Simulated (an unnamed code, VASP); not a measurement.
## WC4: VASP beside the unnamed code

```
W C
1.0
     2.97788    0.00000    0.00000
    -1.48894    2.57892    0.00000
     0.00000    0.00000    6.65573
W C
1 4
Direct
  0.33333 0.66667 0.50000
  0.00000 0.00000 0.09584
  0.00000 0.00000 0.90416
  0.00000 0.00000 0.29432
  0.00000 0.00000 0.70568
```

Alike in both runs: task relaxation of cell and atoms; functional PBE; k mesh 12 × 12 × 6; occupations gaussian, width 0.1 eV; no spin polarisation.

```csv
,VASP,unnamed code
version,VASP 6.6.1,unnamed code
potentials or method,"VASP PAW PBE potentials, release 64 (W_sv, C)","scalar-relativistic, plane waves, PAW"
plane-wave cutoff (eV),600,420
valence electrons in the cell,30,30
```

|  | VASP | unnamed code | unnamed code less VASP |
| --- | --- | --- | --- |
| gap on the k mesh at the Fermi level, each at its own relaxed structure (eV) | none | none | - |
| relaxed volume (Å³/atom) | 10.22 | 10.21 | -0.008 |
| relaxed length of the cell vector where the two differ most in proportion (Å) | 2.978 | 2.976 | -0.0012 |

A gap of «none» marks a metal or a gap that the smearing closes.

Spin-orbit coupling is off throughout.

Time and hardware:

|  | VASP | unnamed code |
| --- | --- | --- |
| wall time | not given | 20 s |
| run on | 1 core | 1 thread |
| processor | AMD EPYC 9R45 (Zen 5) | AMD EPYC 9R45 (Zen 5) |
| launch command | `mpirun -np 1 vasp_std > vasp.out` | `dft run input.yaml --threads 1 --pin off --max-ram 2560MiB --backend cpu --events-out ev --progress --plain --runs-dir out` |

Each time is that of a single run on a host shared with other jobs, which can slow it. The unnamed code's time covers its whole relaxation, of 7 steps. The unnamed code was a development build. These times show the scale of the cost.
